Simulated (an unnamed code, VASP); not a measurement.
# Two plane-wave programs on GaSb3

```
Ga Sb
1.0
     0.00000    3.81671    3.52282
     3.81671    0.00000    3.52282
     3.81671    3.81671    0.00000
Ga Sb
1 3
Direct
  0.00000 0.00000 0.00000
  0.25000 0.25000 0.25000
  0.75000 0.75000 0.75000
  0.50000 0.50000 0.50000
```

Alike in both runs: task single point; functional LDA; k mesh 10 × 10 × 10; occupations gaussian, width 0.15 eV; no spin polarisation.

```csv
,VASP,unnamed code
version,VASP 6.6.1,unnamed code
potentials or method,"VASP PAW LDA potentials, release 64 (Ga_d, Sb), cutoff 520 eV","scalar-relativistic, plane waves, PAW"
valence electrons in the cell,28,58
```

```csv
,VASP,unnamed code,unnamed code less VASP
gap on the k mesh at the Fermi level (eV),none,none,-
pressure (GPa),-3.9,-4.0,-0.03
"traceless stress, the component that is largest in VASP (GPa)",0.10,0.07,-0.032
```

LDA's correlation is that of Perdew and Zunger in VASP and of Perdew and Wang (1992) in the unnamed code. A gap of «none» marks a metal or a gap that the smearing closes. VASP's potentials hold 28 valence electrons a cell and the unnamed code's 58, so a difference there can come from the potentials and not from the codes.

Spin-orbit coupling is off throughout.

Time and hardware:

|  | VASP | unnamed code |
| --- | --- | --- |
| wall time | not given | 19 s |
| run on | 1 core | 2 threads |
| processor | Intel Xeon 6975P-C | Arm Neoverse N1 |
| launch command | `mpirun -np 1 vasp_std > vasp.out` | `dft run input.yaml --threads 2 --pin off --max-ram 4096MiB --backend cpu --events-out ev --progress --plain --runs-dir out` |

Each time is that of a single run on a host shared with other jobs, which can slow it. A run may also have computed things that aren't shown. The unnamed code was a development build. These times show the scale of the cost.
